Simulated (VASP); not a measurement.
Wanted: the native input for a VASP 6.6.1 run.

```yaml
Task: single point
Functional: PBE
Potentials_or_basis: VASP PAW PBE potentials, release 64 (In_d, O)
Cutoff: 600 eV
k_mesh: 6 × 6 × 2
Occupations: gaussian, width 0.2 eV
Spin: no spin polarisation
Dipole_correction: no
Further_INCAR_settings: ALGO = Normal; EDIFF = 1e-06; NBANDS = 30
```

The structure of In3O lies in POSCAR:

```
In3O
1.0
    1.6184430002     -2.9436420663      0.0000000000
    1.6184430002      2.9436420663      0.0000000000
    0.0000000000      0.0000000000      9.4810930077
In O
3 1
Direct
    0.5000000000      0.5000000000      0.3260685669
    0.0000000000      0.0000000000      0.0000000000
    0.5000000000      0.5000000000      0.6739314331
    0.0000000000      0.0000000000      0.5000000000
```

The cell was generated, and may not be a known phase.

One way to write it, as run:

INCAR

```
SYSTEM = In3O
PREC     = Accurate       ! precision mode
ENCUT    = 600            ! plane-wave cutoff, eV
EDIFF    = 1E-6           ! SCF threshold, eV
ISMEAR   = 0              ! smearing method
SIGMA    = 0.2            ! smearing width, eV
LREAL    = .False.        ! projectors in reciprocal space
LASPH    = .True.         ! aspherical terms in the spheres
NELM     = 120            ! most SCF steps
ALGO     = Normal         ! electronic algorithm
ISIF     = 2              ! what is computed and relaxed
LWAVE    = .False.        ! write WAVECAR
LCHARG   = .False.        ! write CHGCAR
GGA      = PE             ! functional
NBANDS   = 30             ! bands
GGA_COMPAT= .False.
```

KPOINTS

```
regular mesh
0
Gamma
  6 6 2
  0 0 0
```

Potentials or basis: VASP PAW PBE potentials, release 64 (In_d, O).

Run with:

```sh
$ cat potpaw_PBE.64/In_d/POTCAR potpaw_PBE.64/O/POTCAR > POTCAR
$ mpirun -np 1 vasp_std > vasp.out
```

Results of the run:

```
Pressure               : 0.1 GPa
Largest force          : 0.029 eV/Å
Band gap on the k mesh : zero (an odd number of electrons rules out a gap without spin polarisation)
```

Caveat: the k points lie up to 0.37 Å⁻¹ apart, too coarse for converged energies and pressures of a metal; spin-orbit coupling is left out, which moves the levels of the heavy elements.

Wall time 2 min on 1 thread of Intel Xeon 8481C, on a shared host, peak memory 0.27 GiB.
